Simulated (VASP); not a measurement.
# Ta3Ga (Pm-3m) in VASP: notebook

Ta3Ga is run at these levels: r2SCAN; tasks: relaxation of cell and atoms, single point.

Everything below comes from runs of VASP 6.6.1. Logs are shortened: lines on timing, memory, paths and dates and some standing lists are left out, and cuts for length are marked.

## 1. The cell of the first run

Symmetry: Pm-3m, No. 221, cubic system. The conventional cell has a = 4.102 Å, b = 4.102 Å, c = 4.102 Å, α = 90.00°, β = 90.00°, γ = 90.00°. Within 3.8 Å of Ta (site symmetry 4/mmm) lie 8 Ta at 2.90 Å and 4 Ga at 2.90 Å. Ga (site symmetry m-3m) has 12 Ta at 2.90 Å within 3.8 Å.

## 2. Relaxation of cell and atoms, r2SCAN

The input, POSCAR:

```
Ta3Ga
1.0
    4.1015323385      0.0000000000      0.0000000000
    0.0000000000      4.1015323385      0.0000000000
    0.0000000000      0.0000000000      4.1015323385
Ta Ga
3 1
Direct
    0.0000000000      0.5000000000      0.5000000000
    0.5000000000      0.0000000000      0.5000000000
    0.5000000000      0.5000000000      0.0000000000
    0.0000000000      0.0000000000      0.0000000000
```

The input, INCAR.step1:

```
ALGO     = Normal         # electronic algorithm
EDIFF    = 1E-4           # SCF threshold, eV
ENCUT    = 600            # plane-wave cutoff, eV
GGA      = PE             # functional
ISMEAR   = 0              # smearing method
KPAR     = 2            
LASPH    = T              # aspherical terms in the spheres
LCHARG   = F              # write CHGCAR
LREAL    = F              # projectors in reciprocal space
LWAVE    = T              # write WAVECAR
NELM     = 60             # most SCF steps
PREC     = Accurate       # precision mode
SIGMA    = 0.1            # smearing width, eV
```

The input, INCAR.step2:

```
ALGO     = Normal         # electronic algorithm
EDIFF    = 1E-6           # SCF threshold, eV
EDIFFG   = -0.01          # ionic threshold
ENCUT    = 600            # plane-wave cutoff, eV
IBRION   = 2              # ionic algorithm
ISIF     = 3              # what is computed and relaxed
ISMEAR   = 0              # smearing method
ISTART   = 1            
KPAR     = 2            
LASPH    = T              # aspherical terms in the spheres
LCHARG   = F              # write CHGCAR
LMIXTAU  = T            
LREAL    = F              # projectors in reciprocal space
LWAVE    = F              # write WAVECAR
METAGGA  = R2SCAN         # meta-GGA
NELM     = 60             # most SCF steps
NSW      = 100            # ionic steps
PREC     = Accurate       # precision mode
SIGMA    = 0.1            # smearing width, eV
```

The input, KPOINTS:

```
k-points
0
Gamma
  12 12 12
```

Potentials or basis: VASP PAW PBE potentials, release 64 (Ta_pv, Ga_d).

Run with:

```sh
$ cat potpaw_PBE.64/Ta_pv/POTCAR potpaw_PBE.64/Ga_d/POTCAR > POTCAR
$ cp INCAR.step1 INCAR
$ mpirun -np 2 vasp_std > vasp.out
$ cp INCAR.step2 INCAR
$ mpirun -np 2 vasp_std > vasp.out
```

OUTCAR:

```text
EDIFF = 1E-6
   EDIFFG = -0.01
   ENCUT = 600
   IBRION = 2
   ISIF = 3
   ISMEAR = 0
   ISTART = 1
   LASPH = T
   LREAL = F
   METAGGA = R2SCAN
   NELM = 60
   NSW = 100
   PREC = Accurate

 ion  position               nearest neighbor table
   1  0.000  0.500  0.500-   2 2.90   3 2.90   4 2.90   3 2.90   4 2.90   2 2.90   4 2.90   4 2.90
                             2 2.90   3 2.90   3 2.90   2 2.90
   2  0.500  0.000  0.500-   1 2.90   3 2.90   4 2.90   3 2.90   4 2.90   1 2.90   3 2.90   3 2.90
                             1 2.90   4 2.90   4 2.90   1 2.90
   3  0.500  0.500  0.000-   1 2.90   2 2.90   4 2.90   1 2.90   2 2.90   2 2.90   4 2.90   2 2.90
                             1 2.90   4 2.90   1 2.90   4 2.90
   4  0.000  0.000  0.000-   1 2.90   2 2.90   3 2.90   1 2.90   2 2.90   1 2.90   3 2.90   1 2.90
                             2 2.90   3 2.90   2 2.90   3 2.90

  LATTYP: Found a simple cubic cell.
 ALAT       =     4.1015323385

  Lattice vectors:

 A1 = (   4.1015323385,   0.0000000000,   0.0000000000)
 A2 = (   0.0000000000,   4.1015323385,   0.0000000000)
 A3 = (   0.0000000000,   0.0000000000,   4.1015323385)

Analysis of symmetry for initial positions (statically):
=====================================================================
 Subroutine PRICEL returns:
 Original cell was already a primitive cell.

 Routine SETGRP: Setting up the symmetry group for a
 simple cubic supercell.

 Subroutine GETGRP returns: Found 48 space group operations
 (whereof 48 operations were pure point group operations)
 out of a pool of 48 trial point group operations.

The static configuration has the point symmetry O_h .

Analysis of symmetry for dynamics (positions and initial velocities):
=====================================================================
 Subroutine PRICEL returns:
 Original cell was already a primitive cell.

 Routine SETGRP: Setting up the symmetry group for a
 simple cubic supercell.

 Subroutine GETGRP returns: Found 48 space group operations
 (whereof 48 operations were pure point group operations)
 out of a pool of 48 trial point group operations.

The dynamic configuration has the point symmetry O_h .

 Subroutine INISYM returns: Found 48 space group operations
 (whereof 48 operations are pure point group operations),
 and found     1 'primitive' translations

----------------------------------------------------------------------------------------

                                     Primitive cell

  volume of cell :      68.9983

  direct lattice vectors                    reciprocal lattice vectors
     4.101532339  0.000000000  0.000000000     0.243811317  0.000000000  0.000000000
     0.000000000  4.101532339  0.000000000     0.000000000  0.243811317  0.000000000
     0.000000000  0.000000000  4.101532339     0.000000000  0.000000000  0.243811317

  length of vectors
     4.101532339  4.101532339  4.101532339     0.243811317  0.243811317  0.243811317

  position of ions in fractional coordinates (direct lattice)
     0.000000000  0.500000000  0.500000000
     0.500000000  0.000000000  0.500000000
     0.500000000  0.500000000  0.000000000
     0.000000000  0.000000000  0.000000000

  ion indices of the primitive-cell ions
   primitive index   ion index
                 1           1
                 2           2
                 3           3
                 4           4

----------------------------------------------------------------------------------------

 KPOINTS: k-points

Automatic generation of k-mesh.
 Grid dimensions read from file:
 generate k-points for:   12   12   12

 Generating k-lattice:

  Cartesian coordinates                     Fractional coordinates (reciprocal lattice)
     0.020317610  0.000000000  0.000000000     0.083333333  0.000000000  0.000000000
     0.000000000  0.020317610  0.000000000     0.000000000  0.083333333  0.000000000
     0.000000000  0.000000000  0.020317610     0.000000000  0.000000000  0.083333333

  Length of vectors
     0.020317610  0.020317610  0.020317610

[... 43 lines left out ...]
   PSTRESS=    0.0 pullay stress
   NELECT =      46.0000    total number of electrons
   NUPDOWN=      -1.0000    fix difference up-down
   EMIN   =  10.00;   EMAX   =-10.00  energy-range for DOS
   EFERMI =   0.00;   METHOD = LEGACY
   ISMEAR =     0;   SIGMA  =   0.10  broadening in eV -4-tet -1-fermi 0-gaus
   EFERMI_NEDOS =   21; number of points for ismear=-14 and -15
   IALGO  =     38    algorithm
   IMIX   =      4    mixing-type and parameters
     AMIX     =   0.40;   BMIX     =  1.00
     AMIX_MAG =   1.60;   BMIX_MAG =  1.00
  volume/ion in A,a.u.               =      17.25       116.41
  Fermi-wavevector in a.u.,A,eV,Ry     =   1.430149  2.702590 27.828354  2.045326
  Thomas-Fermi vector in A             =   2.550026
   LORBIT       =      0    0 simple, 1 ext, 2 COOP (PROOUT), +10 PAW based schemes
   METAGGA = R2SCAN    functional components
   LHFCALC =     F    Hartree Fock is set to
   AEXX    =    0.0000 exact exchange contribution
   IVDW    =     0    specifies the selected vdW correction
   LEPSILON=     F    determine dielectric tensor
   LRPA    =     F    only Hartree local field effects (RPA)
 conjugate gradient relaxation of ions
 non-spin polarized calculation
 Gauss-broadening in eV      SIGMA  =   0.10
  energy-cutoff  :      600.00
  volume of cell :       69.00
 maximum number of plane-waves:      2325
 NGX is ok and might be reduce to    36

--------------------------------------- Ionic step        1  -------------------------------------------

 number of electron      46.0000004 magnetization

 Free energy of the ion-electron system (eV)
  ---------------------------------------------------
  ext. energy  EPLUGINS =         0.00000000
  ---------------------------------------------------
  free energy    TOTEN  =      -157.48475619 eV

  energy without entropy =     -157.45857915  energy(sigma->0) =     -157.47166767

------------------------ aborting loop because EDIFF is reached ----------------------------------------

  FORCE on cell =-STRESS in cart. coord.  units (eV):
  Direction    XX          YY          ZZ          XY          YZ          ZX
  --------------------------------------------------------------------------------------
  -------------------------------------------------------------------------------------
  Total       -0.1113571     -0.1113571     -0.1113571      0.0000000      0.0000000     -0.0000000
  in kB       -2.5857722     -2.5857722     -2.5857722      0.0000000      0.0000000     -0.0000000
  external PRESSURE =      -2.5857722 kB  Pullay stress =       0.0000000 kB
[... 61 lines left out ...]
  energy  without entropy=     -157.4585574452  energy(sigma->0) =     -157.47156798

--------------------------------------- Ionic step        3  -------------------------------------------

 number of electron      46.0000004 magnetization

 Free energy of the ion-electron system (eV)
  ---------------------------------------------------
  ext. energy  EPLUGINS =         0.00000000
  ---------------------------------------------------
  free energy    TOTEN  =      -157.48484328 eV

  energy without entropy =     -157.45872525  energy(sigma->0) =     -157.47178427

 E-fermi :   6.1374     XC(G=0): -13.7269

 val. band max:        6.1332524091   @ k =   0.5000   0.3333   0.3333
 cond. band min:       6.1376263263   @ k =   0.4167   0.4167   0.2500
 fundamental gap:      0.0043739171
 Fermi energy:         6.1373806840

 k-point     1 :       0.0000    0.0000    0.0000
  band No.  band energies     occupation
      1     -29.5799      2.00000
      2     -29.5799      2.00000
      3     -29.5799      2.00000
      4     -29.0573      2.00000
      5     -29.0573      2.00000
      6     -29.0573      2.00000
[... 709 lines left out ...]
     26       7.8682      0.00000
     27       8.8445      0.00000

 [... further k-points ...]

------------------------ aborting loop because EDIFF is reached ----------------------------------------

  FORCE on cell =-STRESS in cart. coord.  units (eV):
  Direction    XX          YY          ZZ          XY          YZ          ZX
  --------------------------------------------------------------------------------------
  -------------------------------------------------------------------------------------
  Total        0.0109079      0.0109079      0.0109079     -0.0000000     -0.0000000      0.0000000
  in kB        0.2536782      0.2536782      0.2536782     -0.0000000     -0.0000000      0.0000000
  external PRESSURE =       0.2536782 kB  Pullay stress =       0.0000000 kB
[... 19 lines left out ...]
  FREE ENERGIE OF THE ION-ELECTRON SYSTEM (eV)
  ---------------------------------------------------
  free  energy   TOTEN  =      -157.4848432831 eV

  energy  without entropy=     -157.4587252488  energy(sigma->0) =     -157.47178427

 reached required accuracy - stopping structural energy minimisation
```

It took 5.7 min on 2 MPI ranks of Intel Xeon 6975P-C (Granite Rapids), shared host; peak memory 0.35 GiB.

What came out:

```yaml
Free_energy: -157.4848 eV
Relaxed_volume: 17.22 Å³/atom
Relaxed_cell: a = 4.099 Å, b = 4.099 Å, c = 4.099 Å, α = 90.00°, β = 90.00°, γ = 90.00°
Space_group_after_relaxing_to_0.1_Å: Pm-3m (No. 221)
Energy_gained_by_relaxing: 0.0 meV/atom
Ionic_steps: 3
Pressure_after_relaxing: 0.0 GPa
Band_gap_on_the_k_mesh: zero (bands 23 and 24 overlap by 0.80 eV)
```

Final structure:
```xyz
4
Lattice="4.0994 0.0000 0.0000 0.0000 4.0994 0.0000 0.0000 0.0000 4.0994" Properties=species:S:1:pos:R:3 pbc="T T T"
Ta    0.0000    2.0497    2.0497
Ta    2.0497    0.0000    2.0497
Ta    2.0497    2.0497    0.0000
Ga    0.0000    0.0000    0.0000
```

Levels at points of the mesh, in eV from the Fermi level:
```csv
k point,band 21,band 22,band 23,band 24,band 25,band 26
"(0.00, 0.00, 0.00)",-2.79,0.49,0.49,0.49,2.48,2.48
"(0.50, 0.00, 0.00)",-1.07,0.04,0.04,0.60,1.06,1.60
"(0.50, 0.50, 0.00)",-1.38,-1.34,0.23,0.23,1.40,1.98
"(0.50, 0.50, 0.50)",-1.75,0.18,0.18,0.18,1.06,2.24
```

Caveat: the PAW data sets were made with another functional, which shifts forces and pressure a little; spin-orbit coupling is left out, which moves the levels of the heavy elements.

## 3. Relaxation of cell and atoms, r2SCAN

This run uses another cell than the first one, of 16.52 Å³/atom.

The input, POSCAR:

```
Ta3Ga
1.0
    4.0428276306      0.0000000000      0.0000000000
    0.0000000000      4.0428276306      0.0000000000
    0.0000000000      0.0000000000      4.0428276306
Ta Ga
3 1
Direct
    0.0000000000      0.5000000000      0.5000000000
    0.5000000000      0.0000000000      0.5000000000
    0.5000000000      0.5000000000      0.0000000000
    0.0000000000      0.0000000000      0.0000000000
```

The input, INCAR.step1:

```
PREC     = Accurate       # precision mode
ENCUT    = 600            # plane-wave cutoff, eV
ISMEAR   = 0              # smearing method
SIGMA    = 0.1            # smearing width, eV
LREAL    = F              # projectors in reciprocal space
LASPH    = T              # aspherical terms in the spheres
NELM     = 100            # most SCF steps
GGA      = PE             # functional
ALGO     = Normal         # electronic algorithm
EDIFF    = 1E-4           # SCF threshold, eV
LWAVE    = T              # write WAVECAR
LCHARG   = F              # write CHGCAR
```

The input, INCAR.step2:

```
PREC     = Accurate       # precision mode
ENCUT    = 600            # plane-wave cutoff, eV
EDIFF    = 1E-7           # SCF threshold, eV
ISMEAR   = 0              # smearing method
SIGMA    = 0.1            # smearing width, eV
LREAL    = F              # projectors in reciprocal space
LASPH    = T              # aspherical terms in the spheres
NELM     = 100            # most SCF steps
ALGO     = Normal         # electronic algorithm
ISIF     = 3              # what is computed and relaxed
LWAVE    = F              # write WAVECAR
LCHARG   = F              # write CHGCAR
METAGGA  = R2SCAN         # meta-GGA
LMIXTAU  = T            
IBRION   = 2              # ionic algorithm
NSW      = 90             # ionic steps
EDIFFG   = -0.04          # ionic threshold
ISTART   = 1
```

The input, KPOINTS:

```
Automatic mesh
0
Gamma
  4 4 4
```

Potentials or basis: VASP PAW PBE potentials, release 64 (Ta_pv, Ga_d).

Run with:

```sh
$ cat potpaw_PBE.64/Ta_pv/POTCAR potpaw_PBE.64/Ga_d/POTCAR > POTCAR
$ cp INCAR.step1 INCAR
$ mpirun -np 1 vasp_std > vasp.out
$ cp INCAR.step2 INCAR
$ mpirun -np 1 vasp_std > vasp.out
```

It took 2.3 min on 1 thread of Intel Xeon 8481C, shared host; peak memory 0.21 GiB.

Results (log left out):

| Item | Value |
| --- | --- |
| Free energy | -157.4388 eV |
| Relaxed volume | 17.31 Å³/atom |
| Relaxed cell | a = 4.107 Å, b = 4.107 Å, c = 4.107 Å, α = 90.00°, β = 90.00°, γ = 90.00° |
| Space group after relaxing (to 0.1 Å) | Pm-3m (No. 221) |
| Energy gained by relaxing | 21.9 meV/atom |
| Ionic steps | 3 |
| Pressure after relaxing | -0.2 GPa |
| Band gap on the k mesh | zero (bands 23 and 24 overlap by 0.74 eV) |

The path:
```tsv
step	energy change (eV)	largest force (eV/Å)	pressure (GPa)	volume (Å³)
1	0.0000	0.0000	9.42	66.08
2	0.2389	0.0000	-14.58	75.81
3	-0.0875	0.0000	-0.22	69.25
```

Final structure:
```
Ta Ga
1.0
     4.10659    0.00000    0.00000
     0.00000    4.10659    0.00000
     0.00000    0.00000    4.10659
Ta Ga
3 1
Cartesian
  0.0000 2.0533 2.0533
  2.0533 0.0000 2.0533
  2.0533 2.0533 0.0000
  0.0000 0.0000 0.0000
```

Levels at points of the mesh, in eV from the Fermi level:
| k point | band 20 | band 21 | band 22 | band 23 | band 24 | band 25 |
| --- | --- | --- | --- | --- | --- | --- |
| (0.00, 0.00, 0.00) | -2.84 | -2.84 | 0.44 | 0.44 | 0.44 | 2.41 |
| (0.50, 0.00, 0.00) | -2.25 | -1.12 | -0.03 | -0.03 | 0.53 | 1.01 |
| (0.50, 0.50, 0.00) | -1.44 | -1.44 | -1.41 | 0.16 | 0.16 | 1.33 |
| (0.50, 0.50, 0.50) | -1.79 | -1.79 | 0.11 | 0.11 | 0.11 | 0.97 |

Caveat: the k points lie up to 0.38 Å⁻¹ apart in the final cell, too coarse for converged energies and pressures of a metal; the PAW data sets were made with another functional, which shifts forces and pressure a little; spin-orbit coupling is left out, which moves the levels of the heavy elements.

## 4. Single point, r2SCAN

This run uses another cell than the first one, of 17.18 Å³/atom.

The input, POSCAR:

```
Ta3Ga
1.0
    4.0962835298      0.0000000000      0.0000000000
    0.0000000000      4.0962835298      0.0000000000
    0.0000000000      0.0000000000      4.0962835298
Ta Ga
3 1
Direct
    0.0000000000      0.5000000000      0.5000000000
    0.5000000000      0.0000000000      0.5000000000
    0.5000000000      0.5000000000      0.0000000000
    0.0000000000      0.0000000000      0.0000000000
```

The input, INCAR.step1:

```
SYSTEM = Ta3Ga
PREC = Accurate
ENCUT = 520
ISMEAR = 0
SIGMA = 0.1
LREAL = .FALSE.
LASPH = .TRUE.
NELM = 80
NBANDS = 31
GGA = PE
ALGO = Normal
EDIFF = 1E-4
LWAVE = .TRUE.
LCHARG = .FALSE.
```

The input, INCAR.step2:

```
SYSTEM = Ta3Ga
PREC = Accurate
ENCUT = 520
EDIFF = 1E-6
ISMEAR = 0
SIGMA = 0.1
LREAL = .FALSE.
LASPH = .TRUE.
NELM = 80
ALGO = Normal
ISIF = 2
LWAVE = .FALSE.
LCHARG = .TRUE.
METAGGA = R2SCAN
LMIXTAU = .TRUE.
LELF = .TRUE.
LVHAR = .TRUE.
NBANDS = 31
ISTART = 1
```

The input, KPOINTS:

```
regular mesh
0
G
  12 12 12
  0 0 0
```

Run with:

```sh
$ cat potpaw_PBE.64/Ta_pv/POTCAR potpaw_PBE.64/Ga_d/POTCAR > POTCAR
$ cp INCAR.step1 INCAR
$ mpirun -np 1 vasp_std > vasp.out
$ cp INCAR.step2 INCAR
$ mpirun -np 1 vasp_std > vasp.out
```

Run time: 5.5 min. Hardware: 1 thread of Intel Xeon 8481C, shared host; peak memory 0.28 GiB.

Results (log left out):

```yaml
Free_energy: -157.4828 eV
Pressure: 0.5 GPa
Band_gap_on_the_k_mesh: zero (bands 23 and 24 overlap by 0.81 eV)
```

Levels at points of the mesh, in eV from the Fermi level:
```csv
k point,band 20,band 21,band 22,band 23,band 24,band 25,band 26,band 27
"(0.00, 0.00, 0.00)",-2.80,-2.80,0.50,0.50,0.50,2.48,2.48,2.48
"(0.50, 0.00, 0.00)",-2.21,-1.07,0.05,0.05,0.60,1.06,1.60,2.37
"(0.50, 0.50, 0.00)",-1.39,-1.39,-1.35,0.23,0.23,1.41,1.98,2.05
"(0.50, 0.50, 0.50)",-1.75,-1.75,0.18,0.18,0.18,1.07,2.24,2.24
```

Caveat: the PAW data sets were made with another functional, which shifts forces and pressure a little; spin-orbit coupling is left out, which moves the levels of the heavy elements.

## 5. Summary

| task | cell | k mesh | cutoff (eV) | gap on the mesh (eV) | pressure (GPa) | relaxed volume (Å³/atom) |
| --- | --- | --- | --- | --- | --- | --- |
| relaxation of cell and atoms | relaxed from a = 4.102 Å, 4 atoms | 12 × 12 × 12 | 600 | none | 0.0 | 17.22 |
| relaxation of cell and atoms | relaxed from a = 4.043 Å, 4 atoms | 4 × 4 × 4 | 600 | none | -0.2 | 17.31 |
| single point | a = 4.096 Å, 4 atoms | 12 × 12 × 12 | 520 | none | 0.5 | - |

Alike in all rows: level r2SCAN; potentials or basis VASP PAW PBE potentials, release 64 (Ta_pv, Ga_d); no spin polarisation; smearing gaussian 0.1 eV.

Caveats: some runs use coarse meshes; the PAW data sets were made with another functional, which shifts forces and pressure a little; spin-orbit coupling is left out, which moves the levels of the heavy elements.

Total energies depend on the potentials used, so only differences within one code and one set of settings carry meaning.

The gap in the log of VASP goes by the Fermi energy; the results here count the filled bands.